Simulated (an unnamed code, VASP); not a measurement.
GaN in VASP and in the unnamed code

POSCAR

```
GaN
1.0
    6.4372426918      0.0000000000      0.0000000000
   -3.2186213459      5.5748157015      0.0000000000
    0.0000000000      0.0000000000     10.4870679887
Ga N
16 16
Direct
    0.3333333334      0.1666666666      0.2495684330
    0.1666666666      0.3333333334      0.4995684330
    0.3333333334      0.1666666666      0.7495684330
    0.1666666666      0.3333333334      0.9995684330
    0.3333333334      0.6666666666      0.2495684330
    0.1666666666      0.8333333333      0.4995684330
    0.3333333334      0.6666666666      0.7495684330
    0.1666666666      0.8333333333      0.9995684330
    0.8333333333      0.1666666666      0.2495684330
    0.6666666666      0.3333333334      0.4995684330
    0.8333333333      0.1666666666      0.7495684330
    0.6666666666      0.3333333334      0.9995684330
    0.8333333333      0.6666666666      0.2495684330
    0.6666666666      0.8333333333      0.4995684330
    0.8333333333      0.6666666666      0.7495684330
    0.6666666666      0.8333333333      0.9995684330
    0.3333333334      0.1666666666      0.4379315670
    0.1666666666      0.3333333334      0.1879315670
    0.3333333334      0.1666666666      0.9379315670
    0.1666666666      0.3333333334      0.6879315670
    0.3333333334      0.6666666666      0.4379315670
    0.1666666666      0.8333333333      0.1879315670
    0.3333333334      0.6666666666      0.9379315670
    0.1666666666      0.8333333333      0.6879315670
    0.8333333333      0.1666666666      0.4379315670
    0.6666666666      0.3333333334      0.1879315670
    0.8333333333      0.1666666666      0.9379315670
    0.6666666666      0.3333333334      0.6879315670
    0.8333333333      0.6666666666      0.4379315670
    0.6666666666      0.8333333333      0.1879315670
    0.8333333333      0.6666666666      0.9379315670
    0.6666666666      0.8333333333      0.6879315670
```

The input INCAR.step1:

```
PREC = Accurate
ENCUT = 520
EDIFF = 1E-5
ISMEAR = 0
SIGMA = 0.01
LREAL = Auto
LASPH = True
NELM = 120
ALGO = Normal
ISIF = 2
LWAVE = True
LCHARG = False
GGA = PE
NBANDS = 166
GGA_COMPAT = False
```

The input INCAR.step2:

```
PREC = Accurate
ENCUT = 520
EDIFF = 1E-6
ISMEAR = 0
SIGMA = 0.01
LREAL = Auto
LASPH = True
NELM = 120
ALGO = Normal
ISIF = 2
LWAVE = False
LCHARG = False
GGA = PE
LHFCALC = True
AEXX = 0.25
PRECFOCK = Fast
ISTART = 1
NBANDS = 166
GGA_COMPAT = False
```

File KPOINTS:

```
regular mesh
0
Gamma
  1 1 1
```

Input for the unnamed code:

```yaml
crystal:
  lattice:
    - [6.4372426918, 0.0, 0.0]
    - [-3.2186213459, 5.5748157015, 0.0]
    - [0.0, 0.0, 10.4870679887]
  atoms:
    - { symbol: Ga, position: [0.3333333334, 0.1666666666, 0.249568433] }
    - { symbol: Ga, position: [0.1666666666, 0.3333333334, 0.499568433] }
    - { symbol: "N", position: [0.3333333334, 0.1666666666, 0.437931567] }
    - { symbol: "N", position: [0.1666666666, 0.3333333334, 0.187931567] }
    - { symbol: Ga, position: [0.3333333334, 0.1666666666, 0.749568433] }
    - { symbol: Ga, position: [0.1666666666, 0.3333333334, 0.999568433] }
    - { symbol: "N", position: [0.3333333334, 0.1666666666, 0.937931567] }
    - { symbol: "N", position: [0.1666666666, 0.3333333334, 0.687931567] }
    - { symbol: Ga, position: [0.3333333334, 0.6666666666, 0.249568433] }
    - { symbol: Ga, position: [0.1666666666, 0.8333333333, 0.499568433] }
    - { symbol: "N", position: [0.3333333334, 0.6666666666, 0.437931567] }
    - { symbol: "N", position: [0.1666666666, 0.8333333333, 0.187931567] }
    - { symbol: Ga, position: [0.3333333334, 0.6666666666, 0.749568433] }
    - { symbol: Ga, position: [0.1666666666, 0.8333333333, 0.999568433] }
    - { symbol: "N", position: [0.3333333334, 0.6666666666, 0.937931567] }
    - { symbol: "N", position: [0.1666666666, 0.8333333333, 0.687931567] }
    - { symbol: Ga, position: [0.8333333333, 0.1666666666, 0.249568433] }
    - { symbol: Ga, position: [0.6666666666, 0.3333333334, 0.499568433] }
    - { symbol: "N", position: [0.8333333333, 0.1666666666, 0.437931567] }
    - { symbol: "N", position: [0.6666666666, 0.3333333334, 0.187931567] }
    - { symbol: Ga, position: [0.8333333333, 0.1666666666, 0.749568433] }
    - { symbol: Ga, position: [0.6666666666, 0.3333333334, 0.999568433] }
    - { symbol: "N", position: [0.8333333333, 0.1666666666, 0.937931567] }
    - { symbol: "N", position: [0.6666666666, 0.3333333334, 0.687931567] }
    - { symbol: Ga, position: [0.8333333333, 0.6666666666, 0.249568433] }
    - { symbol: Ga, position: [0.6666666666, 0.8333333333, 0.499568433] }
    - { symbol: "N", position: [0.8333333333, 0.6666666666, 0.437931567] }
    - { symbol: "N", position: [0.6666666666, 0.8333333333, 0.187931567] }
    - { symbol: Ga, position: [0.8333333333, 0.6666666666, 0.749568433] }
    - { symbol: Ga, position: [0.6666666666, 0.8333333333, 0.999568433] }
    - { symbol: "N", position: [0.8333333333, 0.6666666666, 0.937931567] }
    - { symbol: "N", position: [0.6666666666, 0.8333333333, 0.687931567] }
basis:
  ecutwfc: 420
  xc_grid: 2
hamiltonian:
  xc: pbe0
  pseudopotentials: { kind: paw, paw: { folder: soft_1 } }
kpoints:
  mp_grid: { grid: [1, 1, 1] }
scf:
  occupations: { method: fixed }
  max_iter: 120
output:
  forces: true
  stress: true
```

Alike in both runs: task single point; functional PBE0; k mesh 1 × 1 × 1; no spin polarisation.

|  | VASP | unnamed code |
| --- | --- | --- |
| version | VASP 6.6.1 | unnamed code |
| potentials or method | VASP PAW PBE potentials, release 64 (Ga_d, N) | plane-wave PAW DFT |
| plane-wave cutoff (eV) | 520 | 420 |
| occupations | gaussian, width 0.01 eV | fixed |
| valence electrons in the cell | 288 | 288 |

The unnamed code gave:

| Quantity | Value |
| --- | --- |
| gap on the k mesh at the Fermi level (eV) | 3.68 |
| pressure (GPa) | -4.6 |
| rms of the force components (eV/Å) | 0.076 |

Estimate VASP's values.

gap on the k mesh at the Fermi level (eV): 3.74; pressure (GPa): -5.4; rms of the force components (eV/Å): 0.075.

The unnamed code's warnings: stress exchange threshold loose, stress scf threshold loose.

The k mesh is coarse, so the values compare programs but aren't converged.

Run times:

- unnamed code: 21 s of wall time on 8 threads of an Arm Neoverse V2, started by `dft run input.yaml --threads 8 --pin off --max-ram 19783MiB --backend cpu --events-out ev --progress --plain --runs-dir out`.

Each time is that of a single run on a shared host, so it is rough. A run may also have computed things that aren't shown. The unnamed code was a development build. These times show the scale of the cost.
